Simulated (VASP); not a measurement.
Set up this calculation in VASP 6.6.1, as the native input.

```yaml
Task: single point
Functional: LDA
Potentials_or_basis: VASP PAW LDA potentials, release 64 (Mn_pv)
Cutoff: 520 eV
k_mesh: 11 × 11 × 15
Occupations: fermi-dirac, width 0.1 eV
Spin: no spin polarisation
Dipole_correction: no
Further_INCAR_settings: ALGO = Normal; EDIFF = 1e-07; NBANDS = 26
```

The structure of Mn lies in POSCAR:

```
Mn
1.0
    3.8685989584      0.0000000000      0.0000000000
   -1.9342994792      3.3503049750      0.0000000000
    0.0000000000      0.0000000000      2.4340688138
Mn
3
Direct
    1.0000000000      1.0000000000      0.0000000000
    0.3333333333      0.6666666667      0.5000000000
    0.6666666667      0.3333333333      0.5000000000
```

This isn't the form of Mn at room conditions, which is a 58-atom cubic cell.

One way to write it, as run:

INCAR

```
SYSTEM = Mn
ALGO = Normal ; EDIFF = 1E-7
ENCUT = 520 ; ISIF = 2
ISMEAR = -1 ; LASPH = .True.
LCHARG = .True. ; LELF = .True.
LREAL = .False. ; LVHAR = .True.
LWAVE = .False. ; NBANDS = 26
NELM = 80 ; PREC = Accurate
SIGMA = 0.1
```

KPOINTS

```
k-points
0
Gamma
  11 11 15
  0 0 0
```

Potentials or basis: VASP PAW LDA potentials, release 64 (Mn_pv).

Run with:

```sh
$ cat potpaw_LDA.64/Mn_pv/POTCAR > POTCAR
$ mpirun -np 1 vasp_std > vasp.out
```

Results of the run:

| Item | Value |
| --- | --- |
| Pressure | -11.2 GPa |
| Band gap on the k mesh | zero (an odd number of electrons rules out a gap without spin polarisation) |

Caveat: the cell stands under tension; the run has no spin polarisation.

Run time: 48 s on 1 thread of Intel(R) Xeon(R) 6975P-C (Granite Rapids), with other jobs on the host, peak memory 0.19 GiB.
